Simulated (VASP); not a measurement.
# LiNbO3 (R-3) in VASP: notebook

Runs on LiNbO3. Level: r2SCAN. Tasks: single point.

Program: VASP 6.6.1. These are calculated values, not measurements. Logs are shortened: lines on timing, memory, paths and dates and some standing lists are left out, and cuts for length are marked.

## (1) The cell of the first run

The structure is trigonal, space group R-3 (No. 148). Conventional cell: a = 5.174 Å, b = 5.174 Å, c = 13.975 Å, α = 90.00°, β = 90.00°, γ = 120.00°. Within 2.8 Å of Li (site symmetry 3) lie 6 O at 2.11 to 2.21 Å. Nb (site symmetry 3) has 6 O at 1.88 to 2.12 Å within 2.5 Å. Within 2.6 Å of O (site symmetry 1) lie 2 Nb at 1.88 to 2.12 Å and 2 Li at 2.11 to 2.21 Å and 1 O at 2.60 Å.

## (2) Single point, r2SCAN (10.80 Å³/atom)

The input, POSCAR:

```
LiNbO3
1.0
    2.5871367056      1.4936840734      4.6584164779
   -2.5871367056      1.4936840734      4.6584164779
    0.0000000000     -2.9873681468      4.6584164779
Li Nb O
2 2 6
Direct
    0.3567743097      0.3567743097      0.3567743097
    0.6432256903      0.6432256903      0.6432256903
    0.1431766477      0.1431766477      0.1431766477
    0.8568233523      0.8568233523      0.8568233523
    0.5612318614      0.9551470047      0.2199156347
    0.2199156347      0.5612318614      0.9551470047
    0.9551470047      0.2199156347      0.5612318614
    0.4387681386      0.0448529953      0.7800843653
    0.7800843653      0.4387681386      0.0448529953
    0.0448529953      0.7800843653      0.4387681386
```

The input, INCAR.step1:

```
SYSTEM = LiNbO3
ALGO = Normal ; EDIFF = 1E-4
ENCUT = 520 ; GGA = PE
ISMEAR = 0 ; LASPH = .TRUE.
LCHARG = .FALSE. ; LREAL = .FALSE.
LWAVE = .TRUE. ; NBANDS = 45
NELM = 100 ; PREC = Accurate
SIGMA = 0.02
```

The input, INCAR.step2:

```
SYSTEM = LiNbO3
ALGO = Normal ; EDIFF = 1E-6
ENCUT = 520 ; ISIF = 2
ISMEAR = 0 ; ISTART = 1
LASPH = .TRUE. ; LCHARG = .TRUE.
LELF = .TRUE. ; LMIXTAU = .TRUE.
LREAL = .FALSE. ; LVHAR = .TRUE.
LWAVE = .FALSE. ; METAGGA = R2SCAN
NBANDS = 45 ; NELM = 100
PREC = Accurate ; SIGMA = 0.02
```

The input, KPOINTS:

```
k-points
0
G
  6 6 6
  0 0 0
```

Potentials or basis: VASP PAW PBE potentials, release 64 (Li_sv, Nb_sv, O).

On the command line:

```sh
$ cat potpaw_PBE.64/Li_sv/POTCAR potpaw_PBE.64/Nb_sv/POTCAR potpaw_PBE.64/O/POTCAR > POTCAR
$ cp INCAR.step1 INCAR
$ mpirun -np 1 vasp_std > vasp.out
$ cp INCAR.step2 INCAR
$ mpirun -np 1 vasp_std > vasp.out
```

OUTCAR:

```text
SYSTEM = LiNbO3
   EDIFF = 1E-6
   ENCUT = 520
   ISIF = 2
   ISMEAR = 0
   ISTART = 1
   LASPH = .TRUE.
   LREAL = .FALSE.
   METAGGA = R2SCAN
   NELM = 100
   PREC = Accurate

 ion  position               nearest neighbor table
   1  0.357  0.357  0.357-   9 2.11   8 2.11  10 2.11   7 2.21   6 2.21   5 2.21
   2  0.643  0.643  0.643-   6 2.11   5 2.11   7 2.11  10 2.21   9 2.21   8 2.21
   3  0.143  0.143  0.143-  10 1.88   8 1.88   9 1.88   7 2.12   6 2.12   5 2.12
   4  0.857  0.857  0.857-   7 1.88   5 1.88   6 1.88  10 2.12   9 2.12   8 2.12
   5  0.561  0.955  0.220-   4 1.88   2 2.11   3 2.12   1 2.21
   6  0.220  0.561  0.955-   4 1.88   2 2.11   3 2.12   1 2.21
   7  0.955  0.220  0.561-   4 1.88   2 2.11   3 2.12   1 2.21
   8  0.439  0.045  0.780-   3 1.88   1 2.11   4 2.12   2 2.21
   9  0.780  0.439  0.045-   3 1.88   1 2.11   4 2.12   2 2.21
  10  0.045  0.780  0.439-   3 1.88   1 2.11   4 2.12   2 2.21

  LATTYP: Found a trigonal (rhomboedric) cell.
 ALAT       =     5.5340051072
 COS(alpha) =     0.5628911096

  Lattice vectors:

 A1 = (   2.5871367056,   1.4936840734,   4.6584164779)
 A2 = (  -2.5871367056,   1.4936840734,   4.6584164779)
 A3 = (   0.0000000000,  -2.9873681468,   4.6584164779)

Analysis of symmetry for initial positions (statically):
=====================================================================
 Subroutine PRICEL returns:
 Original cell was already a primitive cell.

 Routine SETGRP: Setting up the symmetry group for a
 trigonal (rhombohedral) supercell.

 Subroutine GETGRP returns: Found  6 space group operations
 (whereof  6 operations were pure point group operations)
 out of a pool of 12 trial point group operations.

The static configuration has the point symmetry S_6 .

Analysis of symmetry for dynamics (positions and initial velocities):
=====================================================================
 Subroutine PRICEL returns:
 Original cell was already a primitive cell.

 Routine SETGRP: Setting up the symmetry group for a
 trigonal (rhombohedral) supercell.

 Subroutine GETGRP returns: Found  6 space group operations
 (whereof  6 operations were pure point group operations)
 out of a pool of 12 trial point group operations.

The dynamic configuration has the point symmetry S_6 .

 Subroutine INISYM returns: Found  6 space group operations
 (whereof  6 operations are pure point group operations),
 and found     1 'primitive' translations

----------------------------------------------------------------------------------------

                                     Primitive cell

[... 112 lines left out ...]
   ISIF   =      2    stress and relaxation
   ISYM   =      2    0-nonsym 1-usesym 2-fastsym
   POTIM  = 0.5000    time-step for ionic-motion
   TEBEG  =    0.0;   TEEND  =   0.0 temperature during run
   PSTRESS=    0.0 pullay stress
   NELECT =      68.0000    total number of electrons
   NUPDOWN=      -1.0000    fix difference up-down
   EMIN   =  10.00;   EMAX   =-10.00  energy-range for DOS
   EFERMI =   0.00;   METHOD = LEGACY
   ISMEAR =     0;   SIGMA  =   0.02  broadening in eV -4-tet -1-fermi 0-gaus
   EFERMI_NEDOS =   21; number of points for ismear=-14 and -15
   IALGO  =     38    algorithm
   IMIX   =      4    mixing-type and parameters
     AMIX     =   0.40;   BMIX     =  1.00
     AMIX_MAG =   1.60;   BMIX_MAG =  1.00
  volume/ion in A,a.u.               =      10.80        72.89
  Fermi-wavevector in a.u.,A,eV,Ry     =   1.403100  2.651474 26.785642  1.968689
  Thomas-Fermi vector in A             =   2.525795
   LORBIT       =      0    0 simple, 1 ext, 2 COOP (PROOUT), +10 PAW based schemes
   METAGGA = R2SCAN    functional components
   LHFCALC =     F    Hartree Fock is set to
   AEXX    =    0.0000 exact exchange contribution
   IVDW    =     0    specifies the selected vdW correction
   LEPSILON=     F    determine dielectric tensor
   LRPA    =     F    only Hartree local field effects (RPA)
 non-spin polarized calculation
 Gauss-broadening in eV      SIGMA  =   0.02
  energy-cutoff  :      520.00
  volume of cell :      108.01
 maximum number of plane-waves:      2945
 NGX is ok and might be reduce to    42
   NGX = 21   NGY = 21   NGZ = 21

 number of electron      67.9999986 magnetization

 Free energy of the ion-electron system (eV)
  ---------------------------------------------------
  ext. energy  EPLUGINS =         0.00000000
  ---------------------------------------------------
  free energy    TOTEN  =      -118.26925539 eV

  energy without entropy =     -118.26925539  energy(sigma->0) =     -118.26925539

 E-fermi :   3.0440     XC(G=0): -11.3339

 val. band max:        2.8427144371   @ k =  -0.3333  -0.3333   0.1667
 cond. band min:       7.2564866692   @ k =  -0.3333  -0.3333   0.1667
 fundamental gap:      4.4137722322
 Fermi energy:         3.0440325353

 k-point     1 :       0.0000    0.0000    0.0000
  band No.  band energies     occupation
      1     -52.8318      2.00000
      2     -52.7376      2.00000
      3     -40.7510      2.00000
      4     -40.7403      2.00000
      5     -28.6328      2.00000
      6     -28.6328      2.00000
[... 1141 lines left out ...]
     44      12.0652      0.00000
     45      12.7692      0.00000

 [... further k-points ...]
[... 5 lines left out ...]
  --------------------------------------------------------------------------------------
  -------------------------------------------------------------------------------------
  Total        1.7975593      1.7975593      1.7053900     -0.0000005      0.0000000     -0.0000000
  in kB       26.6640495     26.6640495     25.2968598     -0.0000072      0.0000000     -0.0000000
  external PRESSURE =      26.2083196 kB  Pullay stress =       0.0000000 kB

 VOLUME and BASIS-vectors are now :
 -----------------------------------------------------------------------------
  energy-cutoff  :      520.00
  volume of cell :      108.01
      direct lattice vectors                 reciprocal lattice vectors
     2.587136706  1.493684073  4.658416478     0.193263850  0.111580936  0.071555073
    -2.587136706  1.493684073  4.658416478    -0.193263850  0.111580936  0.071555073
     0.000000000 -2.987368147  4.658416478     0.000000000 -0.223161872  0.071555073

 POSITION                                       TOTAL-FORCE (eV/Angst)
 -----------------------------------------------------------------------------------
      0.00000      0.00000      4.98601        -0.000000     -0.000000     -0.019302
      0.00000      0.00000      8.98924        -0.000000     -0.000000      0.019302
      0.00000      0.00000      2.00093        -0.000000     -0.000000      0.003565
      0.00000      0.00000     11.97432        -0.000000     -0.000000     -0.003565
     -1.01911      1.60802      8.08838        -0.000512     -0.032279      0.033047
     -0.88303     -1.68659      8.08838         0.028210      0.015696      0.033047
      1.90214      0.07857      8.08838        -0.027698      0.016583      0.033047
      1.01911     -1.60802      5.88687         0.000512      0.032279     -0.033047
      0.88303      1.68659      5.88687        -0.028210     -0.015696     -0.033047
     -1.90214     -0.07857      5.88687         0.027698     -0.016583     -0.033047
 -----------------------------------------------------------------------------------
    total drift:                                0.000000     -0.000000      0.000000

  FREE ENERGIE OF THE ION-ELECTRON SYSTEM (eV)
  ---------------------------------------------------
  free  energy   TOTEN  =      -118.2692553882 eV

  energy  without entropy=     -118.2692553882  energy(sigma->0) =     -118.26925539
```

OUTCAR.step1:

```text
SYSTEM = LiNbO3
   EDIFF = 1E-4
   ENCUT = 520
   GGA = PE
   ISMEAR = 0
[... 1406 lines left out ...]
      1.90214      0.07857      8.08838        -0.131124      0.092984      0.185964
      1.01911     -1.60802      5.88687         0.014964      0.160048     -0.185964
      0.88303      1.68659      5.88687        -0.146088     -0.067065     -0.185964
     -1.90214     -0.07857      5.88687         0.131124     -0.092984     -0.185964
 -----------------------------------------------------------------------------------
    total drift:                                0.000000     -0.000000      0.000000

  FREE ENERGIE OF THE ION-ELECTRON SYSTEM (eV)
  ---------------------------------------------------
  free  energy   TOTEN  =       -79.7284799079 eV

  energy  without entropy=      -79.7284799079  energy(sigma->0) =      -79.72847991
```

It took 14 min on 1 thread of AMD EPYC 7R13 (Zen 3), shared host; peak memory 0.35 GiB.

Results:

* Free energy: -118.2693 eV
* Largest force: 0.046 eV/Å
* Band gap on the k mesh: 4.41 eV

Forces on the atoms (eV/Å):
```
Li   0.000  0.000 -0.019
Li   0.000  0.000  0.019
Nb   0.000  0.000  0.004
Nb   0.000  0.000 -0.004
O   -0.001 -0.032  0.033
O    0.028  0.016  0.033
O   -0.028  0.017  0.033
O    0.001  0.032 -0.033
O   -0.028 -0.016 -0.033
O    0.028 -0.017 -0.033
```

Caveat: the cutoff is under 1.25 times the usual one of these potentials, so pressure, stress and relaxed cells hold a basis-set (Pulay) error; the PAW data sets were made with another functional, which shifts forces and pressure a little. A k mesh can miss the band edges.

## (3) Single point, r2SCAN

This run uses another cell than the first one, of 11.14 Å³/atom.

The input, POSCAR:

```
LiNbO3
1.0
    2.6045050975      1.5037117192      4.7386530359
   -2.6045050975      1.5037117192      4.7386530359
    0.0000000000     -3.0074234383      4.7386530359
Li Nb O
2 2 6
Direct
    0.3566782487      0.3566782487      0.3566782487
    0.6433217513      0.6433217513      0.6433217513
    0.1437774333      0.1437774333      0.1437774333
    0.8562225667      0.8562225667      0.8562225667
    0.5616877428      0.9560357580      0.2155917222
    0.2155917222      0.5616877428      0.9560357580
    0.9560357580      0.2155917222      0.5616877428
    0.4383122572      0.0439642420      0.7844082778
    0.7844082778      0.4383122572      0.0439642420
    0.0439642420      0.7844082778      0.4383122572
```

The input, INCAR.step1:

```
SYSTEM = LiNbO3
ALGO = Normal
EDIFF = 1E-4
ENCUT = 520
GGA = PE
ISMEAR = 0
LASPH = .True.
LCHARG = .False.
LREAL = .False.
LWAVE = .True.
NBANDS = 45
NELM = 60
PREC = Accurate
SIGMA = 0.02
```

The input, INCAR.step2:

```
SYSTEM = LiNbO3
ALGO = Normal
EDIFF = 1E-6
ENCUT = 520
ISIF = 2
ISMEAR = 0
ISTART = 1
LASPH = .True.
LCHARG = .True.
LELF = .True.
LMIXTAU = .True.
LREAL = .False.
LVHAR = .True.
LWAVE = .False.
METAGGA = R2SCAN
NBANDS = 45
NELM = 60
PREC = Accurate
SIGMA = 0.02
```

The input, KPOINTS:

```
k-points
0
Gamma
  6 6 6
  0 0 0
```

Potentials or basis: VASP PAW PBE potentials, release 64 (Li_sv, Nb_sv, O).

On the command line:

```sh
$ cat potpaw_PBE.64/Li_sv/POTCAR potpaw_PBE.64/Nb_sv/POTCAR potpaw_PBE.64/O/POTCAR > POTCAR
$ cp INCAR.step1 INCAR
$ mpirun -np 1 vasp_std > vasp.out
$ cp INCAR.step2 INCAR
$ mpirun -np 1 vasp_std > vasp.out
```

It took 13 min on 1 thread of AMD EPYC 7R13 (Zen 3), shared host; peak memory 0.35 GiB.

It converged, with:

```
Free energy            : -118.2928 eV
Largest force          : 0.049 eV/Å
Band gap on the k mesh : 4.42 eV
```

Forces on the atoms (eV/Å):
```
Li   0.000  0.000 -0.015
Li   0.000  0.000  0.015
Nb   0.000  0.000  0.011
Nb   0.000  0.000 -0.011
O   -0.004 -0.032  0.036
O    0.030  0.013  0.036
O   -0.026  0.020  0.036
O    0.004  0.032 -0.036
O   -0.030 -0.013 -0.036
O    0.026 -0.020 -0.036
```

Levels at points of the mesh, in eV from the valence-band top:
```tsv
k point	band 31	band 32	band 33	band 34	band 35	band 36	band 37	band 38
(0.00, 0.00, 0.00)	-0.49	-0.32	-0.22	-0.22	4.86	5.16	5.35	5.35
(0.50, 0.00, 0.00)	-0.38	-0.23	-0.17	-0.12	4.46	4.55	5.22	5.40
(0.50, 0.50, 0.00)	-0.44	-0.29	-0.19	-0.05	4.43	4.91	5.22	5.39
(0.50, 0.50, 0.50)	-0.35	-0.35	-0.31	-0.31	4.80	5.36	5.36	5.47
```

Caveat: the cutoff is under 1.25 times the usual one of these potentials, so pressure, stress and relaxed cells hold a basis-set (Pulay) error; the PAW data sets were made with another functional, which shifts forces and pressure a little. r2SCAN opens gaps a little over a GGA but as a rule still falls short of measured ones.
